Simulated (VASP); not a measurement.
A run of VASP 6.6.1:

Contents of INCAR:

```
SYSTEM = HfSi3W
  PREC = Accurate
  ENCUT = 500
  EDIFF = 1E-6
  ISMEAR = 0
  SIGMA = 0.2
  LREAL = .False.
  LASPH = .True.
  NELM = 120
  ALGO = Normal
  ISIF = 2
  LWAVE = .False.
  LCHARG = .False.
  GGA = PE
  NBANDS = 26
  GGA_COMPAT = .False.
```

KPOINTS

```
Automatic mesh
0
Gamma
  4 4 3
  0 0 0
```

File POSCAR:

```
HfSi3W
1.0
    4.6694220609      0.0000000000      0.0000000000
    0.0000000000      4.6694220609      0.0000000000
    0.0000000000      0.0000000000      5.2146262562
Hf Si W
1 3 1
Direct
    0.0000000000      0.0000000000      0.5000000000
    0.5000000000      0.0000000000      0.0000000000
    0.0000000000      0.5000000000      0.0000000000
    0.5000000000      0.5000000000      0.5000000000
    0.0000000000      0.0000000000      0.0000000000
```

Potentials or basis: VASP PAW PBE potentials, release 64 (Hf_pv, Si, W_sv).

Launch:

```console
$ cat potpaw_PBE.64/Hf_pv/POTCAR potpaw_PBE.64/Si/POTCAR potpaw_PBE.64/W_sv/POTCAR > POTCAR
$ mpirun -np 1 vasp_std > vasp.out
```

Hardware: 1 thread of Intel Xeon 8481C, on a shared host.

Problem. How long does it take, and how much memory?

Solution. Run time: 29 s on 1 thread of Intel Xeon 8481C, on a shared host, peak memory 0.23 GiB. Counts: scf iterations 14, k points 12.
